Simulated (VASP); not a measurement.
# La8Ga7O24 (a cell with a defect) in VASP: further runs

La8Ga7O24 (a cell with a defect) is run at these levels: PBEsol; tasks: single point.

All numbers are computed with VASP 6.6.1; they aren't measurements. Logs are shortened: lines on timing, memory, paths and dates and some standing lists are left out, and cuts for length are marked.

## (1) The cell of the first run

The cell holds a defect, 39 atoms: a = 7.729 Å, b = 7.729 Å, c = 7.729 Å, α = 90.00°, β = 90.00°, γ = 90.00°.

## (2) Single point, PBEsol, collinear spin

File INCAR:

```
ALGO = Normal ; EDIFF = 1E-6
ENCUT = 520 ; GGA = PS
GGA_COMPAT = False ; ISIF = 2
ISMEAR = -1 ; ISPIN = 2
ISYM = -1 ; LASPH = True
LCHARG = True ; LELF = True
LMAXMIX = 6 ; LORBIT = 11
LREAL = Auto ; LVHAR = True
LWAVE = False ; MAGMOM = 0 0 0 0 0 0 0 0 0 0 0 0 0 0 0 0.333 0.333 0 0 0 0 0 0 0.333 0 0 0 0.333 0 0 0 0.333 0 0.333 0 0 0 0 0
NBANDS = 190 ; NELECT = 322.0
NELM = 200 ; PREC = Accurate
SIGMA = 0.05
```

File KPOINTS:

```
explicit points
1
Reciprocal
  0.25000000   0.25000000   0.25000000 1
```

File POSCAR:

```
La8Ga7O24
1.0
    7.7293080000      0.0000000000      0.0000000000
    0.0000000000      7.7293080000      0.0000000000
    0.0000000000      0.0000000000      7.7293080000
La Ga O
8 7 24
Direct
    0.0184580000      0.9908080000      0.0035470000
    0.9968020000      0.0268660000      0.4908650000
    0.0299780000      0.4815170000      0.0092920000
    0.9854580000      0.5094120000      0.4990180000
    0.5143830000      0.9914740000      0.0009240000
    0.4698390000      0.0190510000      0.4906030000
    0.5029650000      0.4740680000      0.0090640000
    0.4814170000      0.5097350000      0.4963800000
    0.2499010000      0.2503720000      0.7499380000
    0.2499030000      0.7503810000      0.2499630000
    0.2498960000      0.7503730000      0.7499640000
    0.7499320000      0.2503620000      0.2499780000
    0.7499070000      0.2503610000      0.7499760000
    0.7499100000      0.7503540000      0.2499540000
    0.7499090000      0.7503670000      0.7499730000
    0.2227290000      0.2268220000      0.9920210000
    0.2771040000      0.2737820000      0.5078590000
    0.2829230000      0.7847660000      0.9987460000
    0.2169430000      0.7160260000      0.5011720000
    0.7804120000      0.2930520000      0.9985440000
    0.7193580000      0.2076480000      0.5014080000
    0.6984050000      0.7197910000      0.9995250000
    0.8013940000      0.7810100000      0.5004030000
    0.9897710000      0.2810500000      0.2846540000
    0.9976620000      0.2804730000      0.7140320000
    0.9980330000      0.7205960000      0.2100040000
    0.9998630000      0.7203800000      0.7970680000
    0.5100600000      0.2197600000      0.2153410000
    0.5021460000      0.2203400000      0.7858880000
    0.5017870000      0.7800620000      0.2899010000
    0.4999490000      0.7802860000      0.7028790000
    0.2205740000      0.9913410000      0.2790950000
    0.2195690000      0.9986960000      0.7159940000
    0.2792360000      0.5094230000      0.2208410000
    0.2802090000      0.5020460000      0.7839070000
    0.7788930000      0.9981830000      0.2095560000
    0.7815480000      0.0006560000      0.7928340000
    0.7209440000      0.5025370000      0.2903980000
    0.7182660000      0.5000790000      0.7071080000
```

Potentials or basis: VASP PAW PBE potentials, release 64 (La, Ga_d, O).

On the command line:

```sh
> cat potpaw_PBE.64/La/POTCAR potpaw_PBE.64/Ga_d/POTCAR potpaw_PBE.64/O/POTCAR > POTCAR
> mpirun -np 1 vasp_std > vasp.out
```

OUTCAR:

```text
EDIFF = 1E-6
   ENCUT = 520
   GGA = PS
   ISIF = 2
   ISMEAR = -1
   ISPIN = 2
   ISYM = -1
   LASPH = True
   LORBIT = 11
   LREAL = Auto
   NELECT = 322.0
   NELM = 200
   PREC = Accurate

 ion  position               nearest neighbor table
   1  0.018  0.991  0.004-  16 2.41  36 2.44  37 2.45  18 2.59  26 2.63  27 2.63  32 2.64  33 2.71
                            10 3.21  11 3.24
   2  0.997  0.027  0.491-  32 2.40  23 2.43  33 2.46  24 2.53  21 2.56  25 2.61  36 2.76  12 3.18
                            13 3.26   9 3.29   6 3.66
   3  0.030  0.482  0.009-  20 2.42  26 2.43  16 2.47  27 2.48  34 2.54  35 2.61  24 2.65  25 2.77
                             9 3.18  10 3.27   7 3.66
   4  0.985  0.509  0.499-  19 2.40  24 2.42  25 2.43  23 2.54  38 2.60  39 2.62  26 2.77  27 2.82
                            14 3.24  15 3.25
   5  0.514  0.991  0.001-  18 2.40  28 2.42  29 2.43  22 2.54  36 2.60  37 2.62  30 2.77  31 2.83
                            14 3.24  15 3.25
   6  0.470  0.019  0.491-  21 2.42  30 2.42  17 2.47  31 2.48  32 2.54  33 2.61  28 2.65  29 2.77
                             9 3.18  10 3.27   2 3.66
   7  0.503  0.474  0.009-  34 2.40  22 2.43  35 2.46  28 2.53  20 2.56  29 2.61  38 2.76  12 3.18
                            13 3.26   9 3.29   3 3.66
   8  0.481  0.510  0.496-  17 2.41  38 2.44  39 2.45  19 2.59  30 2.63  31 2.63  34 2.64  35 2.71
                            10 3.21  11 3.24
   9  0.250  0.250  0.750-  17 1.89  16 1.89  35 1.98  33 1.98  25 1.98  29 1.98   3 3.18   6 3.18
                             2 3.29   7 3.29
  10  0.250  0.750  0.250-  34 1.89  32 1.89  19 1.98  18 1.98  30 1.98  26 1.98   1 3.21   8 3.21
                             6 3.27   3 3.27
  11  0.250  0.750  0.750-  35 1.95  33 1.95  19 1.96  18 1.96  27 1.98  31 1.98   1 3.24   8 3.24

  12  0.750  0.250  0.250-  24 1.89  28 1.89  20 1.99  21 1.99  38 1.99  36 1.99   2 3.18   7 3.18

  13  0.750  0.250  0.750-  29 1.95  25 1.95  20 1.96  21 1.96  37 1.97  39 1.97   2 3.26   7 3.26

  14  0.750  0.750  0.250-  38 1.95  36 1.95  30 1.96  26 1.96  22 1.99  23 1.99   4 3.24   5 3.24

  15  0.750  0.750  0.750-  37 1.98  39 1.98  31 1.98  27 1.98  22 1.98  23 1.98   4 3.25   5 3.25

  16  0.223  0.227  0.992-   9 1.89   1 2.41   3 2.47
  17  0.277  0.274  0.508-   9 1.89   8 2.41   6 2.47
  18  0.283  0.785  0.999-  11 1.96  10 1.98   5 2.40   1 2.59
  19  0.217  0.716  0.501-  11 1.96  10 1.98   4 2.40   8 2.59
  20  0.780  0.293  0.999-  13 1.96  12 1.99   3 2.42   7 2.56
  21  0.719  0.208  0.501-  13 1.96  12 1.99   6 2.42   2 2.56
  22  0.698  0.720  1.000-  15 1.98  14 1.99   7 2.43   5 2.54
  23  0.801  0.781  0.500-  15 1.98  14 1.99   2 2.43   4 2.54
  24  0.990  0.281  0.285-  12 1.89   4 2.42   2 2.53   3 2.65
  25  0.998  0.280  0.714-  13 1.95   9 1.98   4 2.43   2 2.61   3 2.77
  26  0.998  0.721  0.210-  14 1.96  10 1.98   3 2.43   1 2.63   4 2.77
  27  1.000  0.720  0.797-  15 1.98  11 1.98   3 2.48   1 2.63   4 2.82
  28  0.510  0.220  0.215-  12 1.89   5 2.42   7 2.53   6 2.65
  29  0.502  0.220  0.786-  13 1.95   9 1.98   5 2.43   7 2.61   6 2.77
  30  0.502  0.780  0.290-  14 1.96  10 1.98   6 2.42   8 2.63   5 2.77
  31  0.500  0.780  0.703-  15 1.98  11 1.98   6 2.48   8 2.63   5 2.83
  32  0.221  0.991  0.279-  10 1.89   2 2.40   6 2.54   1 2.64
  33  0.220  0.999  0.716-  11 1.95   9 1.98   2 2.46   6 2.61   1 2.71
  34  0.279  0.509  0.221-  10 1.89   7 2.40   3 2.54   8 2.64
  35  0.280  0.502  0.784-  11 1.95   9 1.98   7 2.46   3 2.61   8 2.71
  36  0.779  0.998  0.210-  14 1.95  12 1.99   1 2.44   5 2.60   2 2.76
  37  0.782  0.001  0.793-  13 1.97  15 1.98   1 2.45   5 2.62
  38  0.721  0.503  0.290-  14 1.95  12 1.99   8 2.44   4 2.60   7 2.76
  39  0.718  0.500  0.707-  13 1.97  15 1.98   8 2.45   4 2.62

IMPORTANT INFORMATION: All symmetrisations will be switched off!
NOSYMM: (Re-)initialisation of all symmetry stuff for point group C_1.

----------------------------------------------------------------------------------------

                                     Primitive cell

  volume of cell :     461.7659

  direct lattice vectors                    reciprocal lattice vectors
     7.729308000  0.000000000  0.000000000     0.129377688  0.000000000  0.000000000
     0.000000000  7.729308000  0.000000000     0.000000000  0.129377688  0.000000000
     0.000000000  0.000000000  7.729308000     0.000000000  0.000000000  0.129377688

  length of vectors
     7.729308000  7.729308000  7.729308000     0.129377688  0.129377688  0.129377688

  position of ions in fractional coordinates (direct lattice)
     0.018458000  0.990808000  0.003547000
     0.996802000  0.026866000  0.490865000
     0.029978000  0.481517000  0.009292000
     0.985458000  0.509412000  0.499018000
     0.514383000  0.991474000  0.000924000
     0.469839000  0.019051000  0.490603000
[... 31 lines left out ...]
     0.720944000  0.502537000  0.290398000
     0.718266000  0.500079000  0.707108000

  ion indices of the primitive-cell ions
   primitive index   ion index
                 1           1
                 2           2
                 3           3
                 4           4
                 5           5
                 6           6
[... 31 lines left out ...]
                38          38
                39          39

----------------------------------------------------------------------------------------

 KPOINTS: explicit points

Read explicit list of k-points.

 Found      1 k-points:

 Following reciprocal coordinates:
            Coordinates               Weight
  0.250000  0.250000  0.250000      1.000000
   k-points           NKPTS =      1   k-points in BZ     NKDIM =      1   number of bands    NBANDS=    190
   number of dos      NEDOS =    301   number of ions     NIONS =     39
   total plane-waves  NPLWV = 216000
   dimension x,y,z NGX =    60 NGY =   60 NGZ =   60
   dimension x,y,z NGXF=   120 NGYF=  120 NGZF=  120
   ions per type =               8   7  24
   NGX,Y,Z   is equivalent  to a cutoff of  12.91, 12.91, 12.91 a.u.
   NGXF,Y,Z  is equivalent  to a cutoff of  25.81, 25.81, 25.81 a.u.
 SYSTEM =  unknown system
   PREC   = accura    normal or accurate (medium, high low for compatibility)
   ISTART =      0    job   : 0-new  1-cont  2-samecut
   ICHARG =      2    charge: 1-file 2-atom 10-const
   ISPIN  =      2    spin polarized calculation?
   LNONCOLLINEAR =      F non collinear calculations
   LSORBIT =      F    spin-orbit coupling
   LASPH  =      T    aspherical Exc in radial PAW
   ENCUT  =  520.0 eV  38.22 Ry    6.18 a.u.  14.37 14.37 14.37*2*pi/ulx,y,z
   NELM   =    200;   NELMIN=  2; NELMDL= -5     # of ELM steps
   EDIFF  = 0.1E-05   stopping-criterion for ELM
   LREAL  =      T    real-space projection
   EDIFFG = 0.1E-04   stopping-criterion for IOM
   NSW    =      0    number of steps for IOM
   IBRION =     -1    ionic relax: 0-MD 1-quasi-New 2-CG
   NFREE  =      0    steps in history (QN), initial steepest desc. (CG)
   ISIF   =      2    stress and relaxation
   ISYM   =     -1    0-nonsym 1-usesym 2-fastsym
   POTIM  = 0.5000    time-step for ionic-motion
   TEBEG  =    0.0;   TEEND  =   0.0 temperature during run
   PSTRESS=    0.0 pullay stress
   NELECT =     322.0000    total number of electrons
   NUPDOWN=      -1.0000    fix difference up-down
   EMIN   =  10.00;   EMAX   =-10.00  energy-range for DOS
   EFERMI =   0.00;   METHOD = LEGACY
   ISMEAR =    -1;   SIGMA  =   0.05  broadening in eV -4-tet -1-fermi 0-gaus
   EFERMI_NEDOS =   21; number of points for ismear=-14 and -15
   IALGO  =     38    algorithm
   IMIX   =      4    mixing-type and parameters
     AMIX     =   0.40;   BMIX     =  1.00
     AMIX_MAG =   1.60;   BMIX_MAG =  1.00
  volume/ion in A,a.u.               =      11.84        79.90
  Fermi-wavevector in a.u.,A,eV,Ry     =   1.451731  2.743374 28.674593  2.107523
  Thomas-Fermi vector in A             =   2.569194
   LORBIT       =     11    0 simple, 1 ext, 2 COOP (PROOUT), +10 PAW based schemes
   GGA     = PS    functional components
   LHFCALC =     F    Hartree Fock is set to
   AEXX    =    0.0000 exact exchange contribution
   IVDW    =     0    specifies the selected vdW correction
   LEPSILON=     F    determine dielectric tensor
   LRPA    =     F    only Hartree local field effects (RPA)
 spin polarized calculation
  energy-cutoff  :      520.00
  volume of cell :      461.77
 maximum number of plane-waves:     12452
 NGX is ok and might be reduce to    60
   NGX = 29   NGY = 29   NGZ = 29

 number of electron     321.9999986 magnetization       1.0979031

 Free energy of the ion-electron system (eV)
  ---------------------------------------------------
  ext. energy  EPLUGINS =         0.00000000
  ---------------------------------------------------
  free energy    TOTEN  =      -299.35420792 eV

  energy without entropy =     -299.13868299  energy(sigma->0) =     -299.24644545

 E-fermi :   6.2531     XC(G=0): -11.9425

 val. band max:        6.2509954053   @ k =   0.2500   0.2500   0.2500
 cond. band min:       6.3255476554   @ k =   0.2500   0.2500   0.2500
 fundamental gap:      0.0745522501
 Fermi energy:         6.2530764387

 spin component 1

 k-point     1 :       0.2500    0.2500    0.2500
  band No.  band energies     occupation
      1     -23.4453      1.00000
      2     -23.4087      1.00000
      3     -23.3823      1.00000
      4     -23.3524      1.00000
      5     -23.3474      1.00000
      6     -23.3214      1.00000
[... 165 lines left out ...]
    172      11.4138      0.00000
    173      11.4311      0.00000
 Fermi energy:         6.2530764387

 spin component 2

 k-point     1 :       0.2500    0.2500    0.2500
  band No.  band energies     occupation
      1     -23.4450      1.00000
      2     -23.4083      1.00000
      3     -23.3819      1.00000
      4     -23.3529      1.00000
      5     -23.3457      1.00000
      6     -23.3212      1.00000
[... 165 lines left out ...]
    172      11.4155      0.00000
    173      11.4326      0.00000
 [bands above 173 left out]

------------------------ aborting loop because EDIFF is reached ----------------------------------------

  FORCE on cell =-STRESS in cart. coord.  units (eV):
  Direction    XX          YY          ZZ          XY          YZ          ZX
  --------------------------------------------------------------------------------------
  -------------------------------------------------------------------------------------
  Total       -3.5666453     -4.0780196     -3.0938180      2.3151982      2.8376303      0.3171340
  in kB      -12.3750985    -14.1494009    -10.7345417      8.0329842      9.8456536      1.1003519
  external PRESSURE =     -12.4196803 kB  Pullay stress =       0.0000000 kB

 VOLUME and BASIS-vectors are now :
 -----------------------------------------------------------------------------
  energy-cutoff  :      520.00
  volume of cell :      461.77
      direct lattice vectors                 reciprocal lattice vectors
     7.729308000  0.000000000  0.000000000     0.129377688  0.000000000  0.000000000
     0.000000000  7.729308000  0.000000000     0.000000000  0.129377688  0.000000000
     0.000000000  0.000000000  7.729308000     0.000000000  0.000000000  0.129377688

 POSITION                                       TOTAL-FORCE (eV/Angst)
 -----------------------------------------------------------------------------------
      0.14267      7.65826      0.02742        -0.007075     -0.010410     -0.037088
      7.70459      0.20766      3.79405        -0.008454      0.022548      0.046263
      0.23171      3.72179      0.07182        -0.071632      0.027488      0.025659
      7.61691      3.93740      3.85706         0.035784     -0.038085      0.051899
      3.97582      7.66341      0.00714        -0.011663      0.013114     -0.036893
      3.63153      0.14725      3.79202         0.066326      0.028740     -0.010391
[... 31 lines left out ...]
      5.57240      3.88426      2.24458         0.005162     -0.039296      0.005023
      5.55170      3.86526      5.46546         0.000725      0.000114     -0.034839
 -----------------------------------------------------------------------------------
    total drift:                               -0.001906      0.027121      0.004951

  FREE ENERGIE OF THE ION-ELECTRON SYSTEM (eV)
  ---------------------------------------------------
  free  energy   TOTEN  =      -299.3542079219 eV

  energy  without entropy=     -299.1386829863  energy(sigma->0) =     -299.24644545

 total charge

# of ion       s       p       d       f       tot
--------------------------------------------------
    1        2.026   5.684   0.584   0.215   8.509
    2        2.028   5.683   0.596   0.218   8.525
    3        2.029   5.683   0.600   0.221   8.533
    4        2.027   5.683   0.599   0.220   8.529
    5        2.027   5.683   0.600   0.220   8.529
    6        2.029   5.683   0.600   0.221   8.533
[... 31 lines left out ...]
   38        1.559   3.451   0.000   0.000   5.010
   39        1.556   3.446   0.000   0.000   5.003
--------------------------------------------------
tot         58.451 133.455  76.863   1.748 270.517

 magnetization (x)

# of ion       s       p       d       f       tot
--------------------------------------------------
    1       -0.000   0.001  -0.004  -0.000  -0.004
    2       -0.000   0.004  -0.006  -0.001  -0.003
    3       -0.000   0.003  -0.003  -0.001  -0.000
    4       -0.001   0.005  -0.004  -0.001  -0.000
    5        0.000  -0.002  -0.000  -0.001  -0.003
    6       -0.000   0.004  -0.001   0.000   0.003
[... 31 lines left out ...]
   38        0.001   0.080   0.000   0.000   0.081
   39        0.001   0.053   0.000   0.000   0.054
--------------------------------------------------
tot         -0.001   0.938   0.026  -0.003   0.959
```

Wall time 20 min (1 thread of Intel Xeon 8259CL, shared host); peak memory 0.76 GiB.

Results:

- Free energy: -299.3542 eV
- Largest force: 0.110 eV/Å
- Net moment: 1.10 μB per cell
- Site moments: La -0.00, +0.00 (each value once); Ga +0.01, +0.00, -0.00 (each value once); O +0.19, -0.01, -0.03, +0.09, +0.06, -0.00, +0.07, +0.23, +0.02, +0.01, +0.03, -0.16, +0.05, +0.24, +0.00, -0.11, -0.05, +0.08 (each value once) μB
- Valence electrons inside the program's atomic spheres: La 8.51, 8.53 (each value once); Ga 11.85, 11.84, 11.76, 11.74, 11.69 (each value once); O 4.95, 5.01, 5.00, 4.94, 5.02 (each value once)

Forces in eV/Å, atoms in the order of the input:
```
La  -0.007 -0.010 -0.037
La  -0.008  0.023  0.046
La  -0.072  0.027  0.026
La   0.036 -0.038  0.052
La  -0.012  0.013 -0.037
La   0.066  0.029 -0.010
La  -0.015 -0.012  0.025
La  -0.052 -0.044 -0.011
Ga  -0.004 -0.006 -0.105
Ga   0.032 -0.088 -0.058
Ga   0.005  0.028  0.034
Ga  -0.054 -0.013 -0.039
Ga   0.025  0.011  0.020
Ga  -0.004  0.018 -0.001
Ga  -0.002  0.000  0.002
O   -0.006 -0.032  0.097
O    0.037  0.019 -0.012
O    0.053  0.031 -0.020
O   -0.063  0.029  0.015
O    0.050 -0.018 -0.002
O   -0.020  0.031  0.014
O    0.004 -0.017  0.007
O    0.007  0.019  0.000
O    0.034 -0.040 -0.040
O    0.035 -0.016  0.007
O    0.016  0.001 -0.025
O    0.017 -0.029 -0.015
O   -0.005  0.029  0.038
O   -0.061  0.004  0.002
O    0.000  0.016  0.046
O   -0.019  0.026  0.003
O   -0.019  0.043  0.003
O   -0.019 -0.031  0.002
O   -0.002 -0.003 -0.018
O    0.003  0.006  0.003
O    0.022  0.034 -0.006
O   -0.003 -0.002  0.022
O    0.005 -0.039  0.005
O    0.001  0.000 -0.035
```

Levels at points of the mesh, in eV from the Fermi level:
Spin up:
```csv
k point,band 160,band 161,band 162,band 163,band 164,band 165
"(0.25, 0.25, 0.25)",-0.17,-0.10,-0.01,0.07,4.91,4.96
```
Spin down:
```
           k point  band 157  band 158  band 159  band 160  band 161  band 162  band 163  band 164  band 165  band 166
(0.25, 0.25, 0.25)     -0.21     -0.16     -0.11     -0.09      0.00      0.07      0.14      4.91      4.96      5.03
```

Caveat: the cell carries a net charge on a neutralising background, which shifts energy and pressure; the cell is charged against a uniform background, so pressure and absolute levels hang on convention; the PAW data sets were made with another functional, which shifts forces and pressure a little; spin-orbit coupling is left out, which moves the levels of the heavy elements.

[end of part 1 of 2]
